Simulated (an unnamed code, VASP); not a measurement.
# One calculation of Pt, two programs

```
Pt
1.0
     0.00000    1.97158    1.97158
     1.97158    0.00000    1.97158
     1.97158    1.97158    0.00000
Pt
1
Direct
  0.00000 0.00000 0.00000
```

Alike in both runs: task single point; functional RPBE; k mesh 8 × 8 × 8; occupations gaussian, width 0.1 eV; no spin polarisation.

|  | VASP | unnamed code |
| --- | --- | --- |
| version | VASP 6.6.1 | unnamed code |
| potentials or method | VASP PAW PBE potentials, release 64 (Pt) | scalar-relativistic, plane waves, PAW |
| plane-wave cutoff (eV) | 500 | 420 |
| valence electrons in the cell | 10 | 18 |

VASP gave:

- gap on the k mesh at the Fermi level (eV): none
- pressure (GPa): 8.3

Question: What did the unnamed code give for the same quantities?

Answer: gap on the k mesh at the Fermi level (eV): none; pressure (GPa): 8.9.

VASP's potentials were made for PBE, not for RPBE. A gap of «none» marks a metal or a gap that the smearing closes. VASP's potentials hold 10 valence electrons a cell and the unnamed code's 18, so a difference there can come from the potentials and not from the codes.

Spin-orbit coupling is off throughout.

How long it took:

|  | VASP | unnamed code |
| --- | --- | --- |
| wall time | not given | 0.41 s |
| run on | 1 core | 4 threads |
| processor | Intel Xeon 8481C | Arm Neoverse V1 |
| launch command | `mpirun -np 1 vasp_std > vasp.out` | `dft run input.yaml --threads 4 --pin off --max-ram 10240MiB --backend cpu --events-out ev --progress --plain --runs-dir out` |

Each time is that of a single run on a host shared with other jobs, which can slow it. A time includes anything else that the run computed. The unnamed code was a development build.
